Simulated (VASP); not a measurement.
# SbP5 (P6/mmm) in VASP: a series of runs

SbP5 is run at these levels: PBE; tasks: single point, relaxation of cell and atoms.

Everything below comes from runs of VASP 6.6.1. Logs are shortened: lines on timing, memory, paths and dates and some standing lists are left out, and cuts for length are marked.

**1. The cell of the first run**

The structure is hexagonal, space group P6/mmm (No. 191). The conventional cell has a = 4.965 Å, b = 4.965 Å, c = 4.870 Å, α = 90.00°, β = 90.00°, γ = 120.00°. Within 3.8 Å of Sb (site symmetry 6/mmm) lie 18 P at 2.87 to 3.48 Å. P (site symmetry mmm) has 8 P at 2.48 to 2.83 Å within 3.3 Å. P (site symmetry -6m2) has 9 P at 2.83 to 2.87 Å and 3 Sb at 2.87 Å within 3.7 Å.

The cell was generated, and may not be a known phase.

**2. Single point, PBE**

Contents of INCAR:

```
PREC = Accurate ; ENCUT = 520
EDIFF = 1E-6 ; ISMEAR = 0
SIGMA = 0.1 ; LREAL = False
LASPH = True ; NELM = 60
ALGO = Normal ; ISIF = 2
LWAVE = False ; LCHARG = False
GGA = PE ; NBANDS = 24
```

Contents of KPOINTS:

```
regular mesh
0
Gamma
  6 6 4
```

Contents of POSCAR:

```
SbP5
1.0
    4.9652207913      0.0000000000      0.0000000000
   -2.4826103957      4.3000073406      0.0000000000
    0.0000000000      0.0000000000      4.8702605450
Sb P
1 5
Direct
    0.0000000000      0.0000000000      0.0000000000
    0.5000000000      0.0000000000      0.5000000000
    0.5000000000      0.5000000000      0.5000000000
    0.0000000000      0.5000000000      0.5000000000
    0.3333333333      0.6666666667      0.0000000000
    0.6666666667      0.3333333333      0.0000000000
```

Potentials or basis: VASP PAW PBE potentials, release 64 (Sb, P).

Started as:

```bash
cat potpaw_PBE.64/Sb/POTCAR potpaw_PBE.64/P/POTCAR > POTCAR
mpirun -np 1 vasp_std > vasp.out
```

OUTCAR:

```text
PREC = Accurate
   ENCUT = 520
   EDIFF = 1E-6
   ISMEAR = 0
   LREAL = False
   LASPH = True
   NELM = 60
   ISIF = 2
   GGA = PE

 ion  position               nearest neighbor table
   1  0.000  0.000  0.000-   5 2.87   6 2.87   5 2.87   6 2.87   6 2.87   5 2.87
   2  0.500  0.000  0.500-   4 2.48   4 2.48   3 2.48   3 2.48   5 2.83   6 2.83   5 2.83   6 2.83

   3  0.500  0.500  0.500-   2 2.48   2 2.48   4 2.48   4 2.48   5 2.83   6 2.83   5 2.83   6 2.83

   4  0.000  0.500  0.500-   2 2.48   2 2.48   3 2.48   3 2.48   5 2.83   6 2.83   5 2.83   6 2.83

   5  0.333  0.667  0.000-   2 2.83   2 2.83   4 2.83   4 2.83   3 2.83   3 2.83   6 2.87   6 2.87
                             1 2.87   1 2.87   1 2.87   6 2.87
   6  0.667  0.333  0.000-   2 2.83   2 2.83   4 2.83   4 2.83   3 2.83   3 2.83   5 2.87   5 2.87
                             1 2.87   1 2.87   1 2.87   5 2.87

  LATTYP: Found a hexagonal cell.
 ALAT       =     4.9652207913
 C/A-ratio  =     0.9808749197

  Lattice vectors:

 A1 = (   4.9652207913,   0.0000000000,   0.0000000000)
 A2 = (  -2.4826103957,   4.3000073406,   0.0000000000)
 A3 = (   0.0000000000,   0.0000000000,   4.8702605450)

Analysis of symmetry for initial positions (statically):
=====================================================================
 Subroutine PRICEL returns:
 Original cell was already a primitive cell.

 Routine SETGRP: Setting up the symmetry group for a
 hexagonal supercell.

 Subroutine GETGRP returns: Found 24 space group operations
 (whereof 24 operations were pure point group operations)
 out of a pool of 24 trial point group operations.

The static configuration has the point symmetry D_6h.

Analysis of symmetry for dynamics (positions and initial velocities):
=====================================================================
 Subroutine PRICEL returns:
 Original cell was already a primitive cell.

 Routine SETGRP: Setting up the symmetry group for a
 hexagonal supercell.

 Subroutine GETGRP returns: Found 24 space group operations
 (whereof 24 operations were pure point group operations)
 out of a pool of 24 trial point group operations.

The dynamic configuration has the point symmetry D_6h.

 Subroutine INISYM returns: Found 24 space group operations
 (whereof 24 operations are pure point group operations),
 and found     1 'primitive' translations

----------------------------------------------------------------------------------------

                                     Primitive cell

  volume of cell :     103.9824

  direct lattice vectors                    reciprocal lattice vectors
     4.965220791  0.000000000  0.000000000     0.201400913  0.116278871  0.000000000
    -2.482610396  4.300007341  0.000000000     0.000000000  0.232557743  0.000000000
     0.000000000  0.000000000  4.870260545     0.000000000  0.000000000  0.205327824

  length of vectors
     4.965220791  4.965220791  4.870260545     0.232557743  0.232557743  0.205327824

  position of ions in fractional coordinates (direct lattice)
     0.000000000  0.000000000  0.000000000
     0.500000000  0.000000000  0.500000000
     0.500000000  0.500000000  0.500000000
     0.000000000  0.500000000  0.500000000
     0.333333333  0.666666667  0.000000000
     0.666666667  0.333333333  0.000000000

  ion indices of the primitive-cell ions
   primitive index   ion index
                 1           1
                 2           2
                 3           3
                 4           4
                 5           5
                 6           6

----------------------------------------------------------------------------------------

 KPOINTS: regular mesh

Automatic generation of k-mesh.
 Grid dimensions read from file:
 generate k-points for:    6    6    4

 Generating k-lattice:

  Cartesian coordinates                     Fractional coordinates (reciprocal lattice)
     0.033566819  0.019379812  0.000000000     0.166666667  0.000000000  0.000000000
     0.000000000  0.038759624  0.000000000     0.000000000  0.166666667  0.000000000
     0.000000000  0.000000000  0.051331956     0.000000000  0.000000000  0.250000000

  Length of vectors
     0.038759624  0.038759624  0.051331956

  Shift w.r.t. Gamma in fractional coordinates (k-lattice)
     0.000000000  0.000000000  0.000000000

 Subroutine IBZKPT returns following result:
 ===========================================

 Found     21 irreducible k-points:

 Following reciprocal coordinates:
            Coordinates               Weight
  0.000000  0.000000  0.000000      1.000000
  0.166667  0.000000  0.000000      6.000000
  0.333333  0.000000  0.000000      6.000000
  0.500000  0.000000  0.000000      3.000000
  0.166667  0.166667  0.000000      6.000000
  0.333333  0.166667  0.000000     12.000000
[... 13 lines left out ...]
  0.333333  0.166667  0.500000     12.000000
  0.333333  0.333333  0.500000      2.000000
   k-points           NKPTS =     21   k-points in BZ     NKDIM =     21   number of bands    NBANDS=     24
   number of dos      NEDOS =    301   number of ions     NIONS =      6
   total plane-waves  NPLWV =  57600
   dimension x,y,z NGX =    40 NGY =   40 NGZ =   36
   dimension x,y,z NGXF=    80 NGYF=   80 NGZF=   72
   ions per type =               1   5
   NGX,Y,Z   is equivalent  to a cutoff of  13.39, 13.39, 12.29 a.u.
   NGXF,Y,Z  is equivalent  to a cutoff of  26.79, 26.79, 24.58 a.u.
 SYSTEM =  unknown system
   PREC   = accura    normal or accurate (medium, high low for compatibility)
   ISTART =      0    job   : 0-new  1-cont  2-samecut
   ICHARG =      2    charge: 1-file 2-atom 10-const
   ISPIN  =      1    spin polarized calculation?
   LNONCOLLINEAR =      F non collinear calculations
   LSORBIT =      F    spin-orbit coupling
   LASPH  =      T    aspherical Exc in radial PAW
   ENCUT  =  520.0 eV  38.22 Ry    6.18 a.u.   9.23  9.23  9.06*2*pi/ulx,y,z
   NELM   =     60;   NELMIN=  2; NELMDL= -5     # of ELM steps
   EDIFF  = 0.1E-05   stopping-criterion for ELM
   LREAL  =      F    real-space projection
   EDIFFG = 0.1E-04   stopping-criterion for IOM
   NSW    =      0    number of steps for IOM
   IBRION =     -1    ionic relax: 0-MD 1-quasi-New 2-CG
   NFREE  =      0    steps in history (QN), initial steepest desc. (CG)
   ISIF   =      2    stress and relaxation
   ISYM   =      2    0-nonsym 1-usesym 2-fastsym
   POTIM  = 0.5000    time-step for ionic-motion
   TEBEG  =    0.0;   TEEND  =   0.0 temperature during run
   PSTRESS=    0.0 pullay stress
   NELECT =      30.0000    total number of electrons
   NUPDOWN=      -1.0000    fix difference up-down
   EMIN   =  10.00;   EMAX   =-10.00  energy-range for DOS
   EFERMI =   0.00;   METHOD = LEGACY
   ISMEAR =     0;   SIGMA  =   0.10  broadening in eV -4-tet -1-fermi 0-gaus
   EFERMI_NEDOS =   21; number of points for ismear=-14 and -15
   IALGO  =     38    algorithm
   IMIX   =      4    mixing-type and parameters
     AMIX     =   0.40;   BMIX     =  1.00
     AMIX_MAG =   1.60;   BMIX_MAG =  1.00
  volume/ion in A,a.u.               =      17.33       116.95
  Fermi-wavevector in a.u.,A,eV,Ry     =   1.081754  2.044219 15.921431  1.170192
  Thomas-Fermi vector in A             =   2.217779
   LORBIT       =      0    0 simple, 1 ext, 2 COOP (PROOUT), +10 PAW based schemes
   GGA     = PE    functional components
   LHFCALC =     F    Hartree Fock is set to
   AEXX    =    0.0000 exact exchange contribution
   IVDW    =     0    specifies the selected vdW correction
   LEPSILON=     F    determine dielectric tensor
   LRPA    =     F    only Hartree local field effects (RPA)
 non-spin polarized calculation
 Gauss-broadening in eV      SIGMA  =   0.10
  energy-cutoff  :      520.00
  volume of cell :      103.98
 maximum number of plane-waves:      2816
 NGX is ok and might be reduce to    40

 number of electron      29.9999999 magnetization

 Free energy of the ion-electron system (eV)
  ---------------------------------------------------
  ext. energy  EPLUGINS =         0.00000000
  ---------------------------------------------------
  free energy    TOTEN  =       -26.73685842 eV

  energy without entropy =      -26.71950637  energy(sigma->0) =      -26.72818240

 E-fermi :   8.6400     XC(G=0): -10.8889

 val. band max:        8.6379468314   @ k =   0.3333   0.3333   0.5000
 cond. band min:       8.6566919092   @ k =   0.1667   0.1667   0.2500
 fundamental gap:      0.0187450778
 Fermi energy:         8.6400185111

 k-point     1 :       0.0000    0.0000    0.0000
  band No.  band energies     occupation
      1      -6.7301      2.00000
      2      -2.4230      2.00000
      3      -0.9352      2.00000
      4       0.2799      2.00000
      5       0.2799      2.00000
      6       1.2676      2.00000
[... 16 lines left out ...]
     23      14.0866      0.00000
     24      14.0904      0.00000

 k-point     2 :       0.1667    0.0000    0.0000
  band No.  band energies     occupation
      1      -6.5373      2.00000
      2      -2.2669      2.00000
      3      -2.0047      2.00000
      4       0.0195      2.00000
      5       0.6146      2.00000
      6       1.3032      2.00000
[... 16 lines left out ...]
     23      13.6980      0.00000
     24      14.1028      0.00000

 k-point     3 :       0.3333    0.0000    0.0000
  band No.  band energies     occupation
      1      -5.9837      2.00000
      2      -3.4837      2.00000
      3      -1.7229      2.00000
      4      -0.3604      2.00000
      5      -0.1624      2.00000
      6       0.7340      2.00000
[... 16 lines left out ...]
     23      13.5310      0.00000
     24      14.6674      0.00000
[... 433 lines left out ...]
 k-point    20 :       0.3333    0.1667    0.5000
  band No.  band energies     occupation
      1      -4.4893      2.00000
      2      -3.5803      2.00000
      3      -3.1225      2.00000
      4      -2.3124      2.00000
      5      -0.7706      2.00000
      6      -0.2456      2.00000
[... 16 lines left out ...]
     23      12.3578      0.00000
     24      13.6900      0.00000

 k-point    21 :       0.3333    0.3333    0.5000
  band No.  band energies     occupation
      1      -3.8425      2.00000
      2      -3.8425      2.00000
      3      -2.8013      2.00000
      4      -2.8013      2.00000
      5      -1.5960      2.00000
      6      -0.5750      2.00000
[... 16 lines left out ...]
     23      12.6743      0.00000
     24      12.6743      0.00000

------------------------ aborting loop because EDIFF is reached ----------------------------------------

  FORCE on cell =-STRESS in cart. coord.  units (eV):
  Direction    XX          YY          ZZ          XY          YZ          ZX
  --------------------------------------------------------------------------------------
  -------------------------------------------------------------------------------------
  Total       -0.1881744     -0.1881744      0.0425401      0.0000000      0.0000000      0.0000000
  in kB       -2.8994201     -2.8994201      0.6554639      0.0000000      0.0000000      0.0000000
  external PRESSURE =      -1.7144588 kB  Pullay stress =       0.0000000 kB

 VOLUME and BASIS-vectors are now :
 -----------------------------------------------------------------------------
  energy-cutoff  :      520.00
  volume of cell :      103.98
      direct lattice vectors                 reciprocal lattice vectors
     4.965220791  0.000000000  0.000000000     0.201400913  0.116278871  0.000000000
    -2.482610396  4.300007341  0.000000000     0.000000000  0.232557743  0.000000000
     0.000000000  0.000000000  4.870260545     0.000000000  0.000000000  0.205327824

 POSITION                                       TOTAL-FORCE (eV/Angst)
 -----------------------------------------------------------------------------------
      0.00000      0.00000      0.00000         0.000000      0.000000      0.000000
      2.48261      0.00000      2.43513         0.000000      0.000000      0.000000
      1.24131      2.15000      2.43513         0.000000      0.000000      0.000000
     -1.24131      2.15000      2.43513         0.000000      0.000000      0.000000
     -0.00000      2.86667      0.00000         0.000000     -0.000000      0.000000
      2.48261      1.43334      0.00000        -0.000000      0.000000      0.000000
 -----------------------------------------------------------------------------------
    total drift:                               -0.000000     -0.000000     -0.000000

  FREE ENERGIE OF THE ION-ELECTRON SYSTEM (eV)
  ---------------------------------------------------
  free  energy   TOTEN  =       -26.7368584215 eV

  energy  without entropy=      -26.7195063730  energy(sigma->0) =      -26.72818240
```

It took 30 s on 1 thread of Intel Xeon 6975P-C (Granite Rapids), shared host; peak memory 0.23 GiB.

What came out:

| Property | Result |
| --- | --- |
| Free energy | -26.7369 eV |
| Pressure | -0.2 GPa |
| Band gap on the k mesh | zero (bands 15 and 16 overlap by 1.25 eV) |

Stress tensor (GPa, compression positive):
```
-0.29  0.00  0.00
 0.00 -0.29  0.00
 0.00  0.00  0.07
```

Caveat: spin-orbit coupling is left out, which moves the levels of the heavy elements.

**3. Relaxation of cell and atoms, PBE**

This run uses another cell than the first one, of 23.53 Å³/atom.

Contents of INCAR:

```
  PREC = Accurate
  ENCUT = 600
  EDIFF = 1E-6
  ISMEAR = 0
  SIGMA = 0.1
  LREAL = False
  LASPH = True
  NELM = 80
  ALGO = Normal
  ISIF = 3
  LWAVE = False
  LCHARG = False
  GGA = PE
  IBRION = 2
  NSW = 90
  EDIFFG = -0.04
```

Contents of KPOINTS:

```
regular mesh
0
Gamma
  3 3 4
```

Contents of POSCAR:

```
SbP5
1.0
    5.8332083400      0.0000000000      0.0000000000
   -2.9166041700      5.0517066100      0.0000000000
    0.0000000000      0.0000000000      4.7906157300
Sb P
1 5
Direct
    0.0000000000      0.0000000000      0.0000000000
    0.5000000000      0.0000000000      0.5000000000
    0.5000000000      0.5000000000      0.5000000000
    0.0000000000      0.5000000000      0.5000000000
    0.3333333300      0.6666666700      0.0000000000
    0.6666666700      0.3333333300      0.0000000000
```

Potentials or basis: VASP PAW PBE potentials, release 64 (Sb, P).

Started as:

```bash
cat potpaw_PBE.64/Sb/POTCAR potpaw_PBE.64/P/POTCAR > POTCAR
mpirun -np 1 vasp_std > vasp.out
```

Wall time 1.7 min (1 thread of Intel Xeon 6975P-C (Granite Rapids), shared host); peak memory 0.29 GiB.

Results (log left out):

```yaml
Free_energy: -26.2576 eV
Relaxed_volume: 16.98 Å³/atom
Relaxed_cell: a = 5.243 Å, b = 5.243 Å, c = 4.280 Å, α = 90.00°, β = 90.00°, γ = 120.00°
Space_group_after_relaxing_to_0.1_Å: P6/mmm (No. 191)
Energy_gained_by_relaxing: 343.3 meV/atom
Ionic_steps: 10
Pressure_after_relaxing: -0.1 GPa
Band_gap_on_the_k_mesh: zero (bands 15 and 16 overlap by 1.38 eV)
```

Stress tensor (GPa, compression positive):
```
-0.29  0.00  0.00
 0.00 -0.29  0.00
 0.00  0.00  0.17
```

Step by step:
| step | energy change (eV) | largest force (eV/Å) | pressure (GPa) | volume (Å³) |
| --- | --- | --- | --- | --- |
| 1 | 0.0000 | 0.0000 | -13.00 | 141.17 |
| 2 | -2.0183 | 0.0000 | -1.56 | 105.63 |
| 3 | -2.0291 | 0.0000 | -0.25 | 103.67 |
| 4 | -2.0289 | 0.0000 | 0.22 | 103.00 |
| 5 | -2.0353 | 0.0000 | -0.12 | 102.83 |
| 6 | -2.0591 | 0.0000 | -0.39 | 102.31 |
| 7 | -2.0587 | 0.0000 | -0.27 | 102.13 |
| 8 | -2.0596 | 0.0000 | -0.35 | 102.24 |
| 9 | -2.0583 | 0.0000 | 0.35 | 101.18 |
| 10 | -2.0599 | 0.0000 | -0.14 | 101.90 |

Final structure:
```
Sb P
1.0
     5.24320    0.00000    0.00000
    -2.62160    4.54074    0.00000
     0.00000    0.00000    4.28025
Sb P
1 5
Direct
  0.00000 0.00000 0.00000
  0.50000 0.00000 0.50000
  0.50000 0.50000 0.50000
  0.00000 0.50000 0.50000
  0.33333 0.66667 0.00000
  0.66667 0.33333 0.00000
```

Levels at points of the mesh, in eV from the Fermi level:
| k point | band 11 | band 12 | band 13 | band 14 | band 15 | band 16 | band 17 | band 18 | band 19 |
| --- | --- | --- | --- | --- | --- | --- | --- | --- | --- |
| (0.00, 0.00, 0.00) | -2.53 | -1.51 | -1.51 | -1.37 | -1.37 | -0.23 | -0.23 | 1.06 | 3.06 |
| (0.00, 0.00, 0.50) | -4.49 | -3.78 | -3.78 | -1.95 | 0.94 | 0.96 | 3.96 | 4.02 | 4.40 |

Caveat: the k points lie up to 0.46 Å⁻¹ apart in the final cell, too coarse for converged energies and pressures of a metal; the volume moved by over 15 % at a fixed basis, so the end points are rough; spin-orbit coupling is left out, which moves the levels of the heavy elements.

The gap in the log of VASP goes by the Fermi energy; the results here count the filled bands.